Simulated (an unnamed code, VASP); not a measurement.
## One calculation of Sr, two programs

```xyz
2
Lattice="4.1945 0.0000 0.0000 -2.0973 3.6326 0.0000 0.2751 0.0000 6.8785" Properties=species:S:1:pos:R:3 pbc="T T T"
Sr    0.0688    2.4217    1.7196
Sr    2.3036    1.2109    5.1589
```

Change from the starting cell: shear of c along a, cell held, atoms relaxed: +4.0 %.

Alike in both runs: functional PBEsol; k mesh 12 × 12 × 8; occupations gaussian, width 0.1 eV; no spin polarisation.

The unnamed code relaxed the structure, and its values are those at the end. VASP's run is a single point on that final structure, the one shown.

|  | VASP | unnamed code |
| --- | --- | --- |
| version | VASP 6.6.1 | unnamed code |
| potentials or method | VASP PAW PBE potentials, release 64 (Sr_sv) | scalar-relativistic, plane waves, PAW |
| plane-wave cutoff (eV) | 520 | 420 |
| valence electrons in the cell | 20 | 20 |

|  | VASP | unnamed code | unnamed code less VASP |
| --- | --- | --- | --- |
| gap on the k mesh at the Fermi level (eV) | none | none | - |
| pressure (GPa) | 0.0 | 0.0 | -0.01 |
| rms of the force components (eV/Å) | 0.003 | 0.003 | 0.0000 |

VASP's potentials were made for PBE, not for PBEsol. A gap of «none» marks a metal or a gap that the smearing closes. The unnamed code's warnings: stress scf threshold loose.

How long it took:

- unnamed code: 48 s of wall time on 1 thread of an Arm Neoverse V1, started by `dft run input.yaml --threads 1 --pin off --max-ram 2560MiB --backend cpu --events-out ev --progress --plain --runs-dir out`.

Each time is that of a single run on a shared host, so it is rough. The unnamed code's time covers its whole relaxation, of 2 steps. The unnamed code was a development build.
